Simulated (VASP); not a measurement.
# PbS (Fm-3m) in VASP: single point with PBE

Aim: the single point of PbS with PBE.

All numbers are computed with VASP 6.6.1; they aren't measurements. Logs are shortened: lines on timing, memory, paths and dates and some standing lists are left out, and cuts for length are marked.

## Step 1: The cell of the first run

The structure is cubic, space group Fm-3m (No. 225). Conventional cell: a = 6.009 Å, b = 6.009 Å, c = 6.009 Å, α = 90.00°, β = 90.00°, γ = 90.00°. Within 4.0 Å of Pb (site symmetry m-3m) lie 6 S at 3.00 Å. S (site symmetry m-3m) has 6 Pb at 3.00 Å within 4.0 Å.

## Step 2: Single point, PBE

File INCAR:

```
  ALGO = Normal
  EDIFF = 1E-6
  ENCUT = 500
  GGA = PE
  GGA_COMPAT = False
  ISIF = 2
  ISMEAR = 0
  LASPH = True
  LCHARG = True
  LELF = True
  LREAL = False
  LVHAR = True
  LWAVE = False
  NBANDS = 17
  NELM = 120
  PREC = Accurate
  SIGMA = 0.02
```

File KPOINTS:

```
k-points
0
Gamma
  10 10 10
```

File POSCAR:

```
PbS
1.0
    0.0000000000      3.0045095384      3.0045095384
    3.0045095384      0.0000000000      3.0045095384
    3.0045095384      3.0045095384      0.0000000000
Pb S
1 1
Direct
    0.0000000000      0.0000000000      0.0000000000
    0.5000000000      0.5000000000      0.5000000000
```

Potentials or basis: VASP PAW PBE potentials, release 64 (Pb_d, S).

Run with:

```
$ cat potpaw_PBE.64/Pb_d/POTCAR potpaw_PBE.64/S/POTCAR > POTCAR
$ mpirun -np 1 vasp_std > vasp.out
```

OUTCAR:

```text
EDIFF = 1E-6
   ENCUT = 500
   GGA = PE
   ISIF = 2
   ISMEAR = 0
   LASPH = True
   LREAL = False
   NELM = 120
   PREC = Accurate

 ion  position               nearest neighbor table
   1  0.000  0.000  0.000-   2 3.00   2 3.00   2 3.00   2 3.00   2 3.00   2 3.00
   2  0.500  0.500  0.500-   1 3.00   1 3.00   1 3.00   1 3.00   1 3.00   1 3.00

  LATTYP: Found a face centered cubic cell.
 ALAT       =     6.0090190768

  Lattice vectors:

 A1 = (   0.0000000000,   3.0045095384,   3.0045095384)
 A2 = (   3.0045095384,   0.0000000000,   3.0045095384)
 A3 = (   3.0045095384,   3.0045095384,   0.0000000000)

Analysis of symmetry for initial positions (statically):
=====================================================================
 Subroutine PRICEL returns:
 Original cell was already a primitive cell.

 Routine SETGRP: Setting up the symmetry group for a
 face centered cubic supercell.

 Subroutine GETGRP returns: Found 48 space group operations
 (whereof 48 operations were pure point group operations)
 out of a pool of 48 trial point group operations.

The static configuration has the point symmetry O_h .

Analysis of symmetry for dynamics (positions and initial velocities):
=====================================================================
 Subroutine PRICEL returns:
 Original cell was already a primitive cell.

 Routine SETGRP: Setting up the symmetry group for a
 face centered cubic supercell.

 Subroutine GETGRP returns: Found 48 space group operations
 (whereof 48 operations were pure point group operations)
 out of a pool of 48 trial point group operations.

The dynamic configuration has the point symmetry O_h .

 Subroutine INISYM returns: Found 48 space group operations
 (whereof 48 operations are pure point group operations),
 and found     1 'primitive' translations

----------------------------------------------------------------------------------------

                                     Primitive cell

  volume of cell :      54.2439

  direct lattice vectors                    reciprocal lattice vectors
     0.000000000  3.004509538  3.004509538    -0.166416513  0.166416513  0.166416513
     3.004509538  0.000000000  3.004509538     0.166416513 -0.166416513  0.166416513
     3.004509538  3.004509538  0.000000000     0.166416513  0.166416513 -0.166416513

  length of vectors
     4.249018137  4.249018137  4.249018137     0.288241855  0.288241855  0.288241855

  position of ions in fractional coordinates (direct lattice)
     0.000000000  0.000000000  0.000000000
     0.500000000  0.500000000  0.500000000

  ion indices of the primitive-cell ions
   primitive index   ion index
                 1           1
                 2           2

----------------------------------------------------------------------------------------

 KPOINTS: k-points

Automatic generation of k-mesh.
 Grid dimensions read from file:
 generate k-points for:   10   10   10

 Generating k-lattice:

  Cartesian coordinates                     Fractional coordinates (reciprocal lattice)
    -0.016641651  0.016641651  0.016641651     0.100000000  0.000000000  0.000000000
     0.016641651 -0.016641651  0.016641651     0.000000000  0.100000000  0.000000000
     0.016641651  0.016641651 -0.016641651     0.000000000  0.000000000  0.100000000

  Length of vectors
     0.028824186  0.028824186  0.028824186

  Shift w.r.t. Gamma in fractional coordinates (k-lattice)
     0.000000000  0.000000000  0.000000000

 Subroutine IBZKPT returns following result:
 ===========================================

 Found     47 irreducible k-points:

 Following reciprocal coordinates:
            Coordinates               Weight
  0.000000  0.000000  0.000000      1.000000
  0.100000  0.000000  0.000000      8.000000
  0.200000  0.000000  0.000000      8.000000
  0.300000  0.000000  0.000000      8.000000
  0.400000  0.000000  0.000000      8.000000
  0.500000  0.000000  0.000000      4.000000
[... 16 lines left out ...]
  0.300000  0.300000  0.000000      6.000000
  0.400000  0.300000  0.000000     24.000000
 [... further k-points ...]
   k-points           NKPTS =     47   k-points in BZ     NKDIM =     47   number of bands    NBANDS=     17
   number of dos      NEDOS =    301   number of ions     NIONS =      2
   total plane-waves  NPLWV =  32768
   dimension x,y,z NGX =    32 NGY =   32 NGZ =   32
   dimension x,y,z NGXF=    64 NGYF=   64 NGZF=   64
   ions per type =               1   1
   NGX,Y,Z   is equivalent  to a cutoff of  12.52, 12.52, 12.52 a.u.
   NGXF,Y,Z  is equivalent  to a cutoff of  25.04, 25.04, 25.04 a.u.
 SYSTEM =  unknown system
   PREC   = accura    normal or accurate (medium, high low for compatibility)
   ISTART =      0    job   : 0-new  1-cont  2-samecut
   ICHARG =      2    charge: 1-file 2-atom 10-const
   ISPIN  =      1    spin polarized calculation?
   LNONCOLLINEAR =      F non collinear calculations
   LSORBIT =      F    spin-orbit coupling
   LASPH  =      T    aspherical Exc in radial PAW
   ENCUT  =  500.0 eV  36.75 Ry    6.06 a.u.   7.75  7.75  7.75*2*pi/ulx,y,z
   NELM   =    120;   NELMIN=  2; NELMDL= -5     # of ELM steps
   EDIFF  = 0.1E-05   stopping-criterion for ELM
   LREAL  =      F    real-space projection
   EDIFFG = 0.1E-04   stopping-criterion for IOM
   NSW    =      0    number of steps for IOM
   IBRION =     -1    ionic relax: 0-MD 1-quasi-New 2-CG
   NFREE  =      0    steps in history (QN), initial steepest desc. (CG)
   ISIF   =      2    stress and relaxation
   ISYM   =      2    0-nonsym 1-usesym 2-fastsym
   POTIM  = 0.5000    time-step for ionic-motion
   TEBEG  =    0.0;   TEEND  =   0.0 temperature during run
   PSTRESS=    0.0 pullay stress
   NELECT =      20.0000    total number of electrons
   NUPDOWN=      -1.0000    fix difference up-down
   EMIN   =  10.00;   EMAX   =-10.00  energy-range for DOS
   EFERMI =   0.00;   METHOD = LEGACY
   ISMEAR =     0;   SIGMA  =   0.02  broadening in eV -4-tet -1-fermi 0-gaus
   EFERMI_NEDOS =   21; number of points for ismear=-14 and -15
   IALGO  =     38    algorithm
   IMIX   =      4    mixing-type and parameters
     AMIX     =   0.40;   BMIX     =  1.00
     AMIX_MAG =   1.60;   BMIX_MAG =  1.00
  volume/ion in A,a.u.               =      27.12       183.03
  Fermi-wavevector in a.u.,A,eV,Ry     =   1.173909  2.218367 18.749689  1.378063
  Thomas-Fermi vector in A             =   2.310315
   LORBIT       =      0    0 simple, 1 ext, 2 COOP (PROOUT), +10 PAW based schemes
   GGA     = PE    functional components
   LHFCALC =     F    Hartree Fock is set to
   AEXX    =    0.0000 exact exchange contribution
   IVDW    =     0    specifies the selected vdW correction
   LEPSILON=     F    determine dielectric tensor
   LRPA    =     F    only Hartree local field effects (RPA)
 non-spin polarized calculation
 Gauss-broadening in eV      SIGMA  =   0.02
  energy-cutoff  :      500.00
  volume of cell :       54.24
 maximum number of plane-waves:      1411
   NGX = 15   NGY = 15   NGZ = 15

 number of electron      20.0000003 magnetization

 Free energy of the ion-electron system (eV)
  ---------------------------------------------------
  ext. energy  EPLUGINS =         0.00000000
  ---------------------------------------------------
  free energy    TOTEN  =        -8.76946187 eV

  energy without entropy =       -8.76946187  energy(sigma->0) =       -8.76946187

 E-fermi :   5.4244     XC(G=0):  -9.5002

 val. band max:        5.2807763109   @ k =   0.5000   0.0000   0.0000
 cond. band min:       5.7798687535   @ k =   0.5000   0.0000   0.0000
 fundamental gap:      0.4990924426
 Fermi energy:         5.4244460897

 k-point     1 :       0.0000    0.0000    0.0000
  band No.  band energies     occupation
      1     -11.4471      2.00000
      2     -11.4471      2.00000
      3     -11.4471      2.00000
      4     -11.4297      2.00000
      5     -11.4297      2.00000
      6      -7.9338      2.00000
[... 9 lines left out ...]
     16      12.1473      0.00000
     17      14.0870      0.00000

 k-point     2 :       0.1000    0.0000    0.0000
  band No.  band energies     occupation
      1     -11.4466      2.00000
      2     -11.4449      2.00000
      3     -11.4449      2.00000
      4     -11.4306      2.00000
      5     -11.4306      2.00000
      6      -7.8533      2.00000
[... 9 lines left out ...]
     16      12.3858      0.00000
     17      14.8626      0.00000

 k-point     3 :       0.2000    0.0000    0.0000
  band No.  band energies     occupation
      1     -11.4455      2.00000
      2     -11.4448      2.00000
      3     -11.4448      2.00000
      4     -11.4272      2.00000
      5     -11.4272      2.00000
      6      -7.6234      2.00000
[... 9 lines left out ...]
     16      12.9508      0.00000
     17      16.2949      0.00000

 k-point     4 :       0.3000    0.0000    0.0000
  band No.  band energies     occupation
      1     -11.4509      2.00000
      2     -11.4509      2.00000
      3     -11.4444      2.00000
      4     -11.4170      2.00000
      5     -11.4170      2.00000
      6      -7.2862      2.00000
[... 9 lines left out ...]
     16      13.7854      0.00000
     17      17.4672      0.00000

 k-point     5 :       0.4000    0.0000    0.0000
  band No.  band energies     occupation
      1     -11.4567      2.00000
      2     -11.4567      2.00000
      3     -11.4437      2.00000
      4     -11.4077      2.00000
      5     -11.4077      2.00000
      6      -6.9441      2.00000
[... 9 lines left out ...]
     16      14.8102      0.00000
     17      16.6459      0.00000

 k-point     6 :       0.5000    0.0000    0.0000
  band No.  band energies     occupation
      1     -11.4589      2.00000
      2     -11.4589      2.00000
      3     -11.4435      2.00000
      4     -11.4040      2.00000
      5     -11.4040      2.00000
      6      -6.7864      2.00000
[... 9 lines left out ...]
     16      15.5041      0.00000
     17      15.7889      0.00000

 k-point     7 :       0.1000    0.1000    0.0000
  band No.  band energies     occupation
      1     -11.4491      2.00000
      2     -11.4423      2.00000
      3     -11.4423      2.00000
      4     -11.4359      2.00000
      5     -11.4276      2.00000
      6      -7.8258      2.00000
[... 9 lines left out ...]
     16      12.8798      0.00000
     17      14.5523      0.00000

 k-point     8 :       0.2000    0.1000    0.0000
  band No.  band energies     occupation
      1     -11.4498      2.00000
      2     -11.4449      2.00000
      3     -11.4391      2.00000
      4     -11.4350      2.00000
      5     -11.4239      2.00000
      6      -7.6439      2.00000
[... 9 lines left out ...]
     16      13.4987      0.00000
     17      15.3537      0.00000
[... 203 lines left out ...]
      1     -11.4872      2.00000
      2     -11.4422      2.00000
      3     -11.4402      2.00000
      4     -11.4169      2.00000
      5     -11.4020      2.00000
      6      -6.6726      2.00000
[... 9 lines left out ...]
     16      15.8910      0.00000
     17      16.3542      0.00000

 k-point    20 :      -0.4000    0.2000    0.0000
  band No.  band energies     occupation
      1     -11.4810      2.00000
      2     -11.4443      2.00000
      3     -11.4352      2.00000
      4     -11.4182      2.00000
      5     -11.4071      2.00000
      6      -6.6321      2.00000
[... 9 lines left out ...]
     16      14.8279      0.00000
     17      16.9968      0.00000

 k-point    21 :      -0.3000    0.2000    0.0000
  band No.  band energies     occupation
      1     -11.4689      2.00000
      2     -11.4454      2.00000
      3     -11.4358      2.00000
      4     -11.4174      2.00000
      5     -11.4170      2.00000
      6      -6.8446      2.00000
[... 9 lines left out ...]
     16      15.2341      0.00000
     17      16.3322      0.00000

 k-point    22 :      -0.2000    0.2000    0.0000
  band No.  band energies     occupation
      1     -11.4557      2.00000
      2     -11.4441      2.00000
      3     -11.4411      2.00000
      4     -11.4279      2.00000
      5     -11.4161      2.00000
      6      -7.1668      2.00000
[... 9 lines left out ...]
     16      15.1470      0.00000
     17      15.5720      0.00000

 k-point    23 :       0.3000    0.3000    0.0000
  band No.  band energies     occupation
      1     -11.4982      2.00000
      2     -11.4611      2.00000
      3     -11.4152      2.00000
      4     -11.4134      2.00000
      5     -11.4134      2.00000
      6      -7.0524      2.00000
[... 9 lines left out ...]
     16      15.7453      0.00000
     17      16.1616      0.00000

 k-point    24 :       0.4000    0.3000    0.0000
  band No.  band energies     occupation
      1     -11.5148      2.00000
      2     -11.4610      2.00000
      3     -11.4182      2.00000
      4     -11.4078      2.00000
      5     -11.4031      2.00000
      6      -6.7896      2.00000
[... 9 lines left out ...]
     16      16.2424      0.00000
     17      16.9128      0.00000

 [... further k-points ...]
[... 5 lines left out ...]
  --------------------------------------------------------------------------------------
  -------------------------------------------------------------------------------------
  Total       -0.0235198     -0.0235198     -0.0235198      0.0000000      0.0000000      0.0000000
  in kB       -0.6946945     -0.6946945     -0.6946945      0.0000000      0.0000000      0.0000000
  external PRESSURE =      -0.6946945 kB  Pullay stress =       0.0000000 kB

 VOLUME and BASIS-vectors are now :
 -----------------------------------------------------------------------------
  energy-cutoff  :      500.00
  volume of cell :       54.24
      direct lattice vectors                 reciprocal lattice vectors
     0.000000000  3.004509538  3.004509538    -0.166416513  0.166416513  0.166416513
     3.004509538  0.000000000  3.004509538     0.166416513 -0.166416513  0.166416513
     3.004509538  3.004509538  0.000000000     0.166416513  0.166416513 -0.166416513

 POSITION                                       TOTAL-FORCE (eV/Angst)
 -----------------------------------------------------------------------------------
      0.00000      0.00000      0.00000         0.000000     -0.000000     -0.000000
      3.00451      3.00451      3.00451        -0.000000      0.000000      0.000000
 -----------------------------------------------------------------------------------
    total drift:                                0.000000     -0.000000     -0.000000

  FREE ENERGIE OF THE ION-ELECTRON SYSTEM (eV)
  ---------------------------------------------------
  free  energy   TOTEN  =        -8.7694618662 eV

  energy  without entropy=       -8.7694618662  energy(sigma->0) =       -8.76946187
```

It took 22 s on 1 thread of Intel Xeon (Emerald Rapids), shared host; peak memory 0.19 GiB.

What came out:

* Free energy: -8.7695 eV
* Pressure: -0.1 GPa
* Band gap on the k mesh: 0.50 eV

Levels at points of the mesh, in eV from the valence-band top:
```
           k point  band 7  band 8  band 9  band 10  band 11  band 12  band 13  band 14
(0.00, 0.00, 0.00)   -6.07   -1.94   -1.94    -1.94     5.14     5.14     5.14     6.87
(0.50, 0.00, 0.00)   -8.59   -1.58   -1.58     0.00     0.50     2.08     2.08     8.65
(0.50, 0.50, 0.00)   -7.11   -4.83   -3.15    -3.15     4.07     5.48     5.57     5.57
```

Caveat: spin-orbit coupling is left out, which moves the levels of the heavy elements.
